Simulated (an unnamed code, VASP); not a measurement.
# Tl in VASP and in the unnamed code

```
Tl
1.0
     3.45600    0.00000    0.00000
    -1.72800    2.99298    0.00000
     0.00000    0.00000    5.52500
Tl
2
Direct
  0.66667 0.33333 0.75000
  0.33333 0.66667 0.25000
```

Alike in both runs: task relaxation of cell and atoms; functional PBEsol; dispersion D4; k mesh 9 × 9 × 5; occupations fermi-dirac, width 0.05 eV; no spin polarisation.

|  | VASP | unnamed code |
| --- | --- | --- |
| version | VASP 6.6.1 | unnamed code |
| potentials or method | VASP PAW PBE potentials, release 64 (Tl_d) | unnamed-code PAW |
| plane-wave cutoff (eV) | 600 | 420 |
| valence electrons in the cell | 26 | 26 |

The unnamed code gave:

* gap on the k mesh at the Fermi level, each at its own relaxed structure (eV): none
* relaxed volume (Å³/atom): 27.74
* relaxed length of the cell vector where the two differ most in proportion (Å): 5.660

Question: Which values does VASP return?

Answer: gap on the k mesh at the Fermi level, each at its own relaxed structure (eV): none; relaxed volume (Å³/atom): 27.74; relaxed length of the cell vector where the two differ most in proportion (Å): 5.651.

VASP's potentials were made for PBE, not for PBEsol. A gap of «none» marks a metal or a gap that the smearing closes.

Neither program's run includes spin-orbit coupling. Noted on the unnamed code's run: the plane-wave basis is chosen anew once the cell has moved, so the energies of steps on either side of that aren't comparable.

How long it took:

|  | VASP | unnamed code |
| --- | --- | --- |
| wall time | not given | 7 s |
| run on | 1 core | 2 threads |
| processor | Intel Xeon Platinum 8488C (Sapphire Rapids) | Arm Neoverse V1 |
| launch command | `mpirun -np 1 vasp_std > vasp.out` | `dft run input.yaml --threads 2 --pin off --max-ram 5632MiB --backend cpu --events-out ev --progress --plain --runs-dir out` |

Each time is that of a single run on a host shared with other jobs, which can slow it. The unnamed code's time covers its whole relaxation, of 6 steps. The unnamed code was a development build.
